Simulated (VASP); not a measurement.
# MnSb (P4/mmm) in VASP: notebook

The runs below take MnSb through single point, with PBE.

Everything below comes from runs of VASP 6.6.1. Logs are shortened: lines on timing, memory, paths and dates and some standing lists are left out, and cuts for length are marked.

## Step 1: The cell of the first run

It takes space group P4/mmm (No. 123, tetragonal). Conventional cell: a = 3.900 Å, b = 3.900 Å, c = 3.062 Å, α = 90.00°, β = 90.00°, γ = 90.00°. Mn (site symmetry 4/mmm) has 4 Sb at 2.76 Å and 2 Mn at 3.06 Å within 3.6 Å. Within 3.6 Å of Sb (site symmetry 4/mmm) lie 4 Mn at 2.76 Å and 2 Sb at 3.06 Å.

The cell was generated, and may not be a known phase.

## Step 2: Single point, PBE, collinear spin, ferromagnetic start

Input file INCAR:

```
SYSTEM = MnSb
ALGO     = Normal         ! electronic algorithm
EDIFF    = 1E-7           ! SCF threshold, eV
ENCUT    = 520            ! plane-wave cutoff, eV
GGA      = PE             ! functional
ISIF     = 2              ! what is computed and relaxed
ISMEAR   = 0              ! smearing method
ISPIN    = 2              ! spin polarisation
LASPH    = .True.         ! aspherical terms in the spheres
LCHARG   = .True.         ! write CHGCAR
LELF     = .True.         ! ELF
LMAXMIX  = 4              ! l up to which the mixer works
LORBIT   = 11             ! projections on sites
LREAL    = .False.        ! projectors in reciprocal space
LVHAR    = .True.       
LWAVE    = .False.        ! write WAVECAR
MAGMOM   = 4.07 0         ! initial moments
NBANDS   = 20             ! bands
NELM     = 150            ! most SCF steps
PREC     = Accurate       ! precision mode
SIGMA    = 0.1            ! smearing width, eV
```

Input file KPOINTS:

```
k-points
0
Gamma
  14 14 18
  0 0 0
```

Input file POSCAR:

```
MnSb
1.0
    3.8998467181      0.0000000000      0.0000000000
    0.0000000000      3.8998467181      0.0000000000
    0.0000000000      0.0000000000      3.0617513078
Mn Sb
1 1
Direct
    0.0000000000      0.0000000000      0.5000000000
    0.5000000000      0.5000000000      0.5000000000
```

Potentials or basis: VASP PAW PBE potentials, release 64 (Mn_pv, Sb).

On the command line:

```sh
$ cat potpaw_PBE.64/Mn_pv/POTCAR potpaw_PBE.64/Sb/POTCAR > POTCAR
$ mpirun -np 1 vasp_std > vasp.out
```

OUTCAR:

```text
SYSTEM = MnSb
   EDIFF = 1E-7
   ENCUT = 520
   GGA = PE
   ISIF = 2
   ISMEAR = 0
   ISPIN = 2
   LASPH = .True.
   LORBIT = 11
   LREAL = .False.
   NELM = 150
   PREC = Accurate

 ion  position               nearest neighbor table
   1  0.000  0.000  0.500-   2 2.76   2 2.76   2 2.76   2 2.76
   2  0.500  0.500  0.500-   1 2.76   1 2.76   1 2.76   1 2.76

  LATTYP: Found a simple tetragonal cell.
 ALAT       =     3.8998467181
 C/A-ratio  =     0.7850952945

  Lattice vectors:

 A1 = (   3.8998467181,   0.0000000000,   0.0000000000)
 A2 = (   0.0000000000,   3.8998467181,   0.0000000000)
 A3 = (   0.0000000000,   0.0000000000,   3.0617513078)

Analysis of symmetry for initial positions (statically):
=====================================================================
 Subroutine PRICEL returns:
 Original cell was already a primitive cell.

 Routine SETGRP: Setting up the symmetry group for a
 simple tetragonal supercell.

 Subroutine GETGRP returns: Found 16 space group operations
 (whereof 16 operations were pure point group operations)
 out of a pool of 16 trial point group operations.

The static configuration has the point symmetry D_4h.

Analysis of symmetry for dynamics (positions and initial velocities):
=====================================================================
 Subroutine PRICEL returns:
 Original cell was already a primitive cell.

 Routine SETGRP: Setting up the symmetry group for a
 simple tetragonal supercell.

 Subroutine GETGRP returns: Found 16 space group operations
 (whereof 16 operations were pure point group operations)
 out of a pool of 16 trial point group operations.

The dynamic configuration has the point symmetry D_4h.

Analysis of structural, dynamic, and magnetic symmetry:
=====================================================================
 Subroutine PRICEL returns:
 Original cell was already a primitive cell.

 Routine SETGRP: Setting up the symmetry group for a
 simple tetragonal supercell.

 Subroutine GETGRP returns: Found 16 space group operations
 (whereof 16 operations were pure point group operations)
 out of a pool of 16 trial point group operations.

The overall configuration has the point symmetry D_4h.

 Subroutine INISYM returns: Found 16 space group operations
 (whereof 16 operations are pure point group operations),
 and found     1 'primitive' translations

----------------------------------------------------------------------------------------

                                     Primitive cell

  volume of cell :      46.5656

  direct lattice vectors                    reciprocal lattice vectors
[... 112 lines left out ...]
   GGA     = PE    functional components
   LHFCALC =     F    Hartree Fock is set to
   AEXX    =    0.0000 exact exchange contribution
   IVDW    =     0    specifies the selected vdW correction
   LEPSILON=     F    determine dielectric tensor
   LRPA    =     F    only Hartree local field effects (RPA)
 spin polarized calculation
 Gauss-broadening in eV      SIGMA  =   0.10
  energy-cutoff  :      520.00
  volume of cell :       46.57
 maximum number of plane-waves:      1275
 NGX is ok and might be reduce to    30

 number of electron      17.9999982 magnetization       3.8991417

 Free energy of the ion-electron system (eV)
  ---------------------------------------------------
  ext. energy  EPLUGINS =         0.00000000
  ---------------------------------------------------
  free energy    TOTEN  =       -12.28584307 eV

  energy without entropy =      -12.28146887  energy(sigma->0) =      -12.28365597

 E-fermi :   6.9641     XC(G=0): -10.2453

 val. band max:        6.9577651148   @ k =   0.2143   0.0000   0.0000
 cond. band min:       6.9685803828   @ k =   0.5000   0.2857   0.2222
 fundamental gap:      0.0108152680
 Fermi energy:         6.9641087816

 spin component 1

 k-point     1 :       0.0000    0.0000    0.0000
  band No.  band energies     occupation
      1     -43.0378      1.00000
      2     -43.0378      1.00000
      3     -42.9185      1.00000
      4      -4.6280      1.00000
      5       3.7074      1.00000
      6       3.8615      1.00000
[... 541 lines left out ...]
     19      19.8334      0.00000
     20      21.3285      0.00000

 [... further k-points ...]

 spin component 2

 k-point     1 :       0.0000    0.0000    0.0000
  band No.  band energies     occupation
      1     -39.1654      1.00000
      2     -39.1654      1.00000
      3     -38.9872      1.00000
      4      -4.5449      1.00000
      5       5.8955      1.00000
      6       5.8955      1.00000
[... 541 lines left out ...]
     19      20.0071      0.00000
     20      21.5605      0.00000

 [... further k-points ...]

------------------------ aborting loop because EDIFF is reached ----------------------------------------

  FORCE on cell =-STRESS in cart. coord.  units (eV):
  Direction    XX          YY          ZZ          XY          YZ          ZX
  --------------------------------------------------------------------------------------
  -------------------------------------------------------------------------------------
  Total       -0.0023726     -0.0023726      0.0058267      0.0000000      0.0000000      0.0000000
  in kB       -0.0816334     -0.0816334      0.2004778      0.0000000      0.0000000      0.0000000
  external PRESSURE =       0.0124036 kB  Pullay stress =       0.0000000 kB

 VOLUME and BASIS-vectors are now :
 -----------------------------------------------------------------------------
  energy-cutoff  :      520.00
  volume of cell :       46.57
      direct lattice vectors                 reciprocal lattice vectors
     3.899846718  0.000000000  0.000000000     0.256420335  0.000000000  0.000000000
     0.000000000  3.899846718  0.000000000     0.000000000  0.256420335  0.000000000
     0.000000000  0.000000000  3.061751308     0.000000000  0.000000000  0.326610459

 POSITION                                       TOTAL-FORCE (eV/Angst)
 -----------------------------------------------------------------------------------
      0.00000      0.00000      1.53088         0.000000      0.000000      0.000000
      1.94992      1.94992      1.53088         0.000000      0.000000      0.000000
 -----------------------------------------------------------------------------------
    total drift:                                0.000000      0.000000      0.000000

  FREE ENERGIE OF THE ION-ELECTRON SYSTEM (eV)
  ---------------------------------------------------
  free  energy   TOTEN  =       -12.2858430703 eV

  energy  without entropy=      -12.2814688739  energy(sigma->0) =      -12.28365597

 total charge

# of ion       s       p       d       tot
------------------------------------------
    1        0.290   6.152   5.013  11.455
    2        1.167   1.258   0.038   2.463
--------------------------------------------------
tot          1.457   7.411   5.051  13.918

 magnetization (x)

# of ion       s       p       d       tot
------------------------------------------
    1        0.054   0.028   3.629   3.711
    2        0.002  -0.074   0.009  -0.062
--------------------------------------------------
tot          0.056  -0.045   3.638   3.649
```

stdout:

```text
POSCAR found type information on POSCAR MnSb
 POSCAR found :  2 types and       2 ions
 scaLAPACK will be used
 LDA part: xc-table for (Slater+PW92), standard interpolation
 POSCAR, INCAR and KPOINTS ok, starting setup
 FFT: planning ... GRIDC
 FFT: planning ... GRID_SOFT
 FFT: planning ... GRID
 WAVECAR not read
 entering main loop
```

Run time: 4.8 min. Hardware: 1 thread of Intel Xeon 6975P-C (Granite Rapids), shared host; peak memory 0.56 GiB.

What came out:

```yaml
Free_energy: -12.2858 eV
Pressure: 0.0 GPa
Net_moment: 3.90 μB per cell
Site_moments: Mn +3.71; Sb -0.06 μB
Valence_electrons_inside_the_program's_atomic_spheres: Mn 11.46; Sb 2.46
```

Levels at points of the mesh, in eV from the Fermi level:
Spin up:
| k point | band 8 | band 9 | band 10 | band 11 | band 12 | band 13 | band 14 | band 15 |
| --- | --- | --- | --- | --- | --- | --- | --- | --- |
| (0.00, 0.00, 0.00) | -2.15 | -2.15 | -1.18 | -1.18 | 0.98 | 4.34 | 5.17 | 8.86 |
| (0.50, 0.00, 0.00) | -2.40 | -2.30 | -2.14 | 2.10 | 3.56 | 4.45 | 5.68 | 6.04 |
| (0.50, 0.50, 0.00) | -2.39 | -2.22 | -2.22 | -1.63 | -1.40 | 5.94 | 10.87 | 11.80 |
| (0.00, 0.00, 0.50) | -2.82 | -2.40 | -1.19 | 1.01 | 1.01 | 3.56 | 5.57 | 7.71 |
| (0.50, 0.00, 0.50) | -2.78 | -2.28 | -1.72 | -0.35 | -0.05 | 3.89 | 6.88 | 7.35 |
| (0.50, 0.50, 0.50) | -2.32 | -2.10 | -2.10 | -1.80 | -1.09 | 1.95 | 2.78 | 4.36 |
Spin down:
```
           k point  band 3  band 4  band 5  band 6  band 7  band 8  band 9  band 10  band 11  band 12
(0.00, 0.00, 0.00)  -45.95  -11.51   -1.07   -1.07   -0.78   -0.47    0.32     1.73     1.73     2.33
(0.50, 0.00, 0.00)  -45.95  -10.50   -5.77   -2.14   -0.48    1.13    1.31     1.74     3.61     3.95
(0.50, 0.50, 0.00)  -45.95   -9.92   -4.29   -4.29   -1.30    0.76    1.31     1.38     1.58     1.58
(0.00, 0.00, 0.50)  -46.00   -8.89   -5.00    0.22    0.51    0.61    0.61     1.10     1.10     1.92
(0.50, 0.00, 0.50)  -46.00   -7.80   -4.35   -3.52   -1.19    0.48    0.74     1.27     1.36     2.54
(0.50, 0.50, 0.50)  -46.00   -7.34   -3.30   -1.97   -1.97   -0.37   -0.37     1.06     1.49     1.79
```

Caveat: spin-orbit coupling is left out, which moves the levels of the heavy elements; a cell with one magnetic atom can't hold antiferromagnetic order, which such compounds often take.

## Step 3: Single point, PBE, collinear spin, ferromagnetic start

This run uses another cell than the first one, of 22.88 Å³/atom.

Input file INCAR:

```
ALGO = Normal
EDIFF = 1E-7
ENCUT = 520
GGA = PE
ISIF = 2
ISMEAR = 0
ISPIN = 2
LASPH = True
LCHARG = False
LMAXMIX = 4
LORBIT = 11
LREAL = False
LWAVE = False
MAGMOM = 4 0
NBANDS = 20
NELM = 150
PREC = Accurate
SIGMA = 0.1
```

Input file KPOINTS:

```
k-points
0
Gamma
  4 4 6
```

Input file POSCAR:

```
MnSb
1.0
    4.1113557300      0.0000000000      0.0000000000
    0.0000000000      4.1113557300      0.0000000000
    0.0000000000      0.0000000000      2.7069890500
Mn Sb
1 1
Direct
    0.0000000000      0.0000000000      0.5000000000
    0.5000000000      0.5000000000      0.5000000000
```

Potentials or basis: VASP PAW PBE potentials, release 64 (Mn_pv, Sb).

On the command line:

```sh
$ cat potpaw_PBE.64/Mn_pv/POTCAR potpaw_PBE.64/Sb/POTCAR > POTCAR
$ mpirun -np 1 vasp_std > vasp.out
```

OUTCAR:

```text
EDIFF = 1E-7
   ENCUT = 520
   GGA = PE
   ISIF = 2
   ISMEAR = 0
   ISPIN = 2
   LASPH = True
   LORBIT = 11
   LREAL = False
   NELM = 150
   PREC = Accurate

 ion  position               nearest neighbor table
   1  0.000  0.000  0.500-   2 2.91   2 2.91   2 2.91   2 2.91
   2  0.500  0.500  0.500-   1 2.91   1 2.91   1 2.91   1 2.91

  LATTYP: Found a simple tetragonal cell.
 ALAT       =     4.1113557300
 C/A-ratio  =     0.6584176189

  Lattice vectors:

 A1 = (   4.1113557300,   0.0000000000,   0.0000000000)
 A2 = (   0.0000000000,   4.1113557300,   0.0000000000)
[... 1314 lines left out ...]
  external PRESSURE =      32.7179513 kB  Pullay stress =       0.0000000 kB

 VOLUME and BASIS-vectors are now :
 -----------------------------------------------------------------------------
  energy-cutoff  :      520.00
  volume of cell :       45.76
      direct lattice vectors                 reciprocal lattice vectors
     4.111355730  0.000000000  0.000000000     0.243228771  0.000000000  0.000000000
     0.000000000  4.111355730  0.000000000     0.000000000  0.243228771  0.000000000
     0.000000000  0.000000000  2.706989050     0.000000000  0.000000000  0.369414128

 POSITION                                       TOTAL-FORCE (eV/Angst)
 -----------------------------------------------------------------------------------
      0.00000      0.00000      1.35349         0.000000      0.000000      0.000000
      2.05568      2.05568      1.35349         0.000000      0.000000      0.000000
 -----------------------------------------------------------------------------------
    total drift:                               -0.000000     -0.000000     -0.000000

  FREE ENERGIE OF THE ION-ELECTRON SYSTEM (eV)
  ---------------------------------------------------
  free  energy   TOTEN  =       -11.8883665108 eV

  energy  without entropy=      -11.8835140327  energy(sigma->0) =      -11.88594027

 total charge

# of ion       s       p       d       tot
------------------------------------------
    1        0.299   6.135   5.002  11.436
    2        1.180   1.269   0.052   2.501
--------------------------------------------------
tot          1.479   7.404   5.054  13.937

 magnetization (x)

# of ion       s       p       d       tot
------------------------------------------
    1        0.044   0.029   3.601   3.673
    2        0.007  -0.088   0.006  -0.075
--------------------------------------------------
tot          0.051  -0.060   3.607   3.598
```

OSZICAR:

```text
N       E                     dE             d eps       ncg     rms          rms(c)
DAV:   1     0.125810925569E+03    0.12581E+03   -0.96799E+03  1944   0.898E+02
DAV:   2    -0.768008576854E+01   -0.13349E+03   -0.12685E+03  1992   0.250E+02
DAV:   3    -0.125837229491E+02   -0.49036E+01   -0.48505E+01  2252   0.530E+01
DAV:   4    -0.126470611777E+02   -0.63338E-01   -0.63311E-01  2200   0.607E+00
DAV:   5    -0.126486610798E+02   -0.15999E-02   -0.15999E-02  2120   0.958E-01    0.891E+00
DAV:   6    -0.132357735469E+02   -0.58711E+00   -0.11229E+01  2144   0.307E+01    0.151E+01
DAV:   7    -0.118542973696E+02    0.13815E+01   -0.43623E+00  2136   0.221E+01    0.405E+00
DAV:   8    -0.118891441034E+02   -0.34847E-01   -0.13767E-01  2168   0.279E+00    0.198E+00
DAV:   9    -0.118843052344E+02    0.48389E-02   -0.67113E-02  2080   0.198E+00    0.970E-01
DAV:  10    -0.118871487648E+02   -0.28435E-02   -0.77239E-03  2120   0.586E-01    0.517E-01
DAV:  11    -0.118883445576E+02   -0.11958E-02   -0.20305E-03  2096   0.348E-01    0.194E-01
DAV:  12    -0.118883667666E+02   -0.22209E-04   -0.39876E-04  2204   0.163E-01    0.588E-02
DAV:  13    -0.118883610965E+02    0.56701E-05   -0.13939E-04  2240   0.844E-02    0.315E-02
DAV:  14    -0.118883665187E+02   -0.54222E-05   -0.27388E-05  2112   0.444E-02    0.123E-02
DAV:  15    -0.118883665233E+02   -0.45961E-08   -0.11905E-06  2128   0.706E-03    0.542E-03
DAV:  16    -0.118883665108E+02    0.12513E-07   -0.44268E-07  2160   0.436E-03
   1 F= -.11888367E+02 E0= -.11885940E+02  d E =-.485248E-02  mag=     3.7948
```

Wall time 19 s (1 thread of Intel Xeon 6975P-C (Granite Rapids), shared host); peak memory 0.19 GiB.

Results:

```
Free energy                                           : -11.8884 eV
Pressure                                              : 3.3 GPa
Net moment                                            : 3.79 μB per cell
Site moments                                          : Mn +3.67; Sb -0.07 μB
Valence electrons inside the program's atomic spheres : Mn 11.44; Sb 2.50
```

Levels at points of the mesh, in eV from the Fermi level:
Spin up:
```tsv
k point	band 7	band 8	band 9	band 10	band 11	band 12	band 13	band 14	band 15	band 16
(0.00, 0.00, 0.00)	-2.53	-1.98	-1.98	-1.73	-1.73	-0.39	4.51	8.03	8.03	8.50
(0.50, 0.00, 0.00)	-3.31	-2.41	-1.78	-1.73	0.93	2.38	3.36	4.54	9.38	11.12
(0.50, 0.50, 0.00)	-3.69	-2.38	-1.91	-1.76	-1.76	-1.73	9.67	10.24	10.24	12.17
(0.00, 0.00, 0.50)	-3.03	-2.59	-2.25	-0.68	1.71	1.71	2.79	6.23	7.35	7.35
(0.50, 0.00, 0.50)	-3.00	-2.76	-2.37	-2.08	0.39	0.74	3.83	7.36	7.58	7.71
(0.50, 0.50, 0.50)	-3.31	-2.19	-1.45	-1.23	-0.82	-0.82	2.05	4.28	4.62	4.62
```
Spin down:
```csv
k point,band 3,band 4,band 5,band 6,band 7,band 8,band 9,band 10,band 11,band 12
"(0.00, 0.00, 0.00)",-45.89,-11.91,-1.96,-1.96,-1.52,-0.39,0.39,1.19,2.17,2.17
"(0.50, 0.00, 0.00)",-45.89,-11.23,-5.84,-2.46,-0.98,1.08,2.06,2.17,2.79,2.80
"(0.50, 0.50, 0.00)",-45.89,-10.82,-4.55,-4.55,-2.09,0.43,1.18,1.33,2.12,2.12
"(0.00, 0.00, 0.50)",-46.02,-7.34,-5.35,0.25,0.25,0.78,0.84,1.69,1.69,2.21
"(0.50, 0.00, 0.50)",-46.02,-6.49,-4.97,-2.25,-0.46,0.36,0.71,0.92,1.46,3.21
"(0.50, 0.50, 0.50)",-46.02,-6.15,-4.35,-0.77,-0.77,-0.48,-0.48,1.28,1.60,1.79
```

Caveat: the k points lie up to 0.39 Å⁻¹ apart; spin-orbit coupling is left out, which moves the levels of the heavy elements; a cell with one magnetic atom can't hold antiferromagnetic order, which such compounds often take.
